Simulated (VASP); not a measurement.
# Si3HO in VASP: single point with PBE

Aim: the single point of Si3HO with PBE.

Everything below comes from runs of VASP 6.6.1. Logs are shortened: lines on timing, memory, paths and dates and some standing lists are left out, and cuts for length are marked.

## (1) The cell of the first run

The cell holds a slab with vacuum, 10 atoms: a = 3.847 Å, b = 3.847 Å, c = 25.147 Å, α = 90.00°, β = 90.00°, γ = 120.00°.

## (2) Single point, PBE

Contents of INCAR:

```
PREC = Accurate
ENCUT = 520
EDIFF = 1E-6
ISMEAR = 0
SIGMA = 0.03
LREAL = False
LASPH = True
NELM = 120
ALGO = Normal
ISIF = 2
LWAVE = False
LCHARG = False
LDIPOL = True
IDIPOL = 3
DIPOL = 0.5 0.5 0.500
GGA = PE
NBANDS = 30
GGA_COMPAT = False
NELMDL = -8
```

Contents of KPOINTS:

```
regular mesh
0
Gamma
  9 9 1
```

Contents of POSCAR:

```
Si3HO
1.0
    3.8466609000      0.0000000000      0.0000000000
   -1.9233304000      3.3313061000      0.0000000000
    0.0000000000      0.0000000000     25.1468000000
Si O H
6 2 2
Direct
    0.0114580784      0.0058721929      0.3589771312
    0.6762106040      0.3382341847      0.3901819208
    0.6667065732      0.3333587717      0.4841905641
    0.3332683991      0.6666300066      0.5158093232
    0.3237906209      0.6617649301      0.6098181437
   -0.0114554933     -0.0058725024      0.6410228999
   -0.0485781897     -0.0244478843      0.7079543163
    0.0485884351      0.0244552936      0.2920457648
    0.2076610674      0.1032126136      0.7264696783
   -0.2076500950     -0.1032076066      0.2735302576
```

Potentials or basis: VASP PAW PBE potentials, release 64 (Si, O, H).

Run with:

```console
$ cat potpaw_PBE.64/Si/POTCAR potpaw_PBE.64/O/POTCAR potpaw_PBE.64/H/POTCAR > POTCAR
$ mpirun -np 1 vasp_std > vasp.out
```

OUTCAR:

```text
PREC = Accurate
   ENCUT = 520
   EDIFF = 1E-6
   ISMEAR = 0
   LREAL = False
   LASPH = True
   NELM = 120
   ISIF = 2
   GGA = PE
   NELMDL = -8

 ion  position               nearest neighbor table
   1  0.011  0.006  0.359-   8 1.69   2 2.35   2 2.36   2 2.36
   2  0.676  0.338  0.390-   1 2.35   1 2.36   1 2.36   3 2.36
   3  0.667  0.333  0.484-   4 2.36   4 2.36   4 2.36   2 2.36
   4  0.333  0.667  0.516-   3 2.36   3 2.36   3 2.36   5 2.36
   5  0.324  0.662  0.610-   6 2.35   6 2.36   6 2.36   4 2.36
   6  0.989  0.994  0.641-   7 1.69   5 2.35   5 2.36   5 2.36
   7  0.951  0.976  0.708-   9 0.97   6 1.69
   8  0.049  0.024  0.292-  10 0.97   1 1.69
   9  0.208  0.103  0.726-   7 0.97
  10  0.792  0.897  0.274-   8 0.97

  LATTYP: Found a hexagonal cell.
 ALAT       =     3.8466609000
 C/A-ratio  =     6.5373061608

  Lattice vectors:

 A1 = (   3.8466609000,   0.0000000000,   0.0000000000)
 A2 = (  -1.9233304000,   3.3313061000,   0.0000000000)
 A3 = (   0.0000000000,   0.0000000000,  25.1468000000)

Analysis of symmetry for initial positions (statically):
=====================================================================
 Subroutine PRICEL returns:
 Original cell was already a primitive cell.

 Routine SETGRP: Setting up the symmetry group for a
 hexagonal supercell.

 Subroutine GETGRP returns: Found  1 space group operations
 (whereof  1 operations were pure point group operations)
 out of a pool of 24 trial point group operations.

The static configuration has the point symmetry C_1 .

Analysis of symmetry for dynamics (positions and initial velocities):
=====================================================================
 Subroutine PRICEL returns:
 Original cell was already a primitive cell.

 Routine SETGRP: Setting up the symmetry group for a
 hexagonal supercell.

 Subroutine GETGRP returns: Found  1 space group operations
 (whereof  1 operations were pure point group operations)
 out of a pool of 24 trial point group operations.

The dynamic configuration has the point symmetry C_1 .

 Subroutine INISYM returns: Found  1 space group operations
 (whereof  1 operations are pure point group operations),
 and found     1 'primitive' translations

----------------------------------------------------------------------------------------

                                     Primitive cell

  volume of cell :     322.2413

  direct lattice vectors                    reciprocal lattice vectors
[... 120 lines left out ...]
   IALGO  =     38    algorithm
   IMIX   =      4    mixing-type and parameters
     AMIX     =   0.40;   BMIX     =  1.00
     AMIX_MAG =   1.60;   BMIX_MAG =  1.00
  volume/ion in A,a.u.               =      32.22       217.46
  Fermi-wavevector in a.u.,A,eV,Ry     =   0.802803  1.517078  8.768854  0.644493
  Thomas-Fermi vector in A             =   1.910550
   LORBIT       =      0    0 simple, 1 ext, 2 COOP (PROOUT), +10 PAW based schemes
   GGA     = PE    functional components
   LHFCALC =     F    Hartree Fock is set to
   AEXX    =    0.0000 exact exchange contribution
   IVDW    =     0    specifies the selected vdW correction
   LEPSILON=     F    determine dielectric tensor
   LRPA    =     F    only Hartree local field effects (RPA)
 non-spin polarized calculation
 Gauss-broadening in eV      SIGMA  =   0.03
  energy-cutoff  :      520.00
  volume of cell :      322.24
 maximum number of plane-waves:      8751
 NGX is ok and might be reduce to    30
   NGX = 15   NGY = 15   NGZ = 93

 dipolmoment           0.000000      0.000000     -0.000001 electrons x Angstroem

 number of electron      37.9999999 magnetization

 dipolmoment           0.000000      0.000000      0.000002 electrons x Angstroem

 Free energy of the ion-electron system (eV)
  ---------------------------------------------------
  ext. energy  EPLUGINS =         0.00000000
  ---------------------------------------------------
  free energy    TOTEN  =       -55.07810293 eV

  energy without entropy =      -55.07810293  energy(sigma->0) =      -55.07810293

 E-fermi :   0.1439     XC(G=0):  -4.8142

 val. band max:        0.0151126303   @ k =   0.0000   0.0000   0.0000
 cond. band min:       0.8436832457   @ k =   0.0000   0.4444   0.0000
 fundamental gap:      0.8285706153
 Fermi energy:         0.1438541130

 k-point     1 :       0.0000    0.0000    0.0000
  band No.  band energies     occupation
      1     -20.7481      2.00000
      2     -20.7480      2.00000
      3     -11.7258      2.00000
      4     -11.0458      2.00000
      5     -10.2845      2.00000
      6      -8.3283      2.00000
[... 781 lines left out ...]
     29       5.6801      0.00000
     30       6.1430      0.00000

 [... further k-points ...]

------------------------ aborting loop because EDIFF is reached ----------------------------------------

 vacuum level on the upper side and lower side of the slab       (xc-potential included)        -0.138        -0.138

  FORCE on cell =-STRESS in cart. coord.  units (eV):
  Direction    XX          YY          ZZ          XY          YZ          ZX
  --------------------------------------------------------------------------------------
  -------------------------------------------------------------------------------------
  Total        0.9359736      1.0857193      0.1354502     -0.1297344      0.0629233      0.1014855
  in kB        4.6536424      5.3981751      0.6734557     -0.6450369      0.3128535      0.5045840
  external PRESSURE =       3.5750911 kB  Pullay stress =       0.0000000 kB

 VOLUME and BASIS-vectors are now :
 -----------------------------------------------------------------------------
  energy-cutoff  :      520.00
  volume of cell :      322.24
      direct lattice vectors                 reciprocal lattice vectors
     3.846660900  0.000000000  0.000000000     0.259965728  0.150091277  0.000000000
    -1.923330400  3.331306100  0.000000000     0.000000000  0.300182562  0.000000000
     0.000000000  0.000000000 25.146800000     0.000000000  0.000000000  0.039766491

 POSITION                                       TOTAL-FORCE (eV/Angst)
 -----------------------------------------------------------------------------------
      0.03278      0.01956      9.02713         0.015470      0.008695      0.057231
      1.95062      1.12676      9.81183        -0.001885     -0.001125      0.001632
      1.92344      1.11052     12.17584         0.000544      0.000297     -0.000224
     -0.00018      2.22075     12.97095        -0.000475     -0.000260      0.000258
     -0.02728      2.20454     15.33497         0.001869      0.001113     -0.001657
      1.89056      3.31174     16.11967        -0.015441     -0.008653     -0.057190
      1.78349      3.24986     17.80279        -0.043709     -0.025143     -0.020994
      0.13987      0.08147      7.34402         0.043658      0.025093      0.021001
      0.60029      0.34383     18.26839         0.057592      0.033379      0.075833
      1.32307      2.98749      6.87841        -0.057622     -0.033396     -0.075889
 -----------------------------------------------------------------------------------
    total drift:                               -0.000033     -0.000019     -0.000020

  FREE ENERGIE OF THE ION-ELECTRON SYSTEM (eV)
  ---------------------------------------------------
  free  energy   TOTEN  =       -55.0781029288 eV

  energy  without entropy=      -55.0781029288  energy(sigma->0) =      -55.07810293

 vacuum level on the upper side and lower side of the slab         4.143         4.143
```

Run time: 14 min. Hardware: 1 thread of Oxide Virtual Turin-like, shared host; peak memory 0.6 GiB.

Results:

```
Free energy            : -55.0781 eV
Largest force          : 0.101 eV/Å
Band gap on the k mesh : 0.83 eV (least direct gap 1.11 eV)
```

Forces on the atoms (eV/Å):
```
Si   0.015  0.009  0.057
Si  -0.002 -0.001  0.002
Si   0.001  0.000  0.000
Si   0.000  0.000  0.000
Si   0.002  0.001 -0.002
Si  -0.015 -0.009 -0.057
O   -0.044 -0.025 -0.021
O    0.044  0.025  0.021
H    0.058  0.033  0.076
H   -0.058 -0.033 -0.076
```
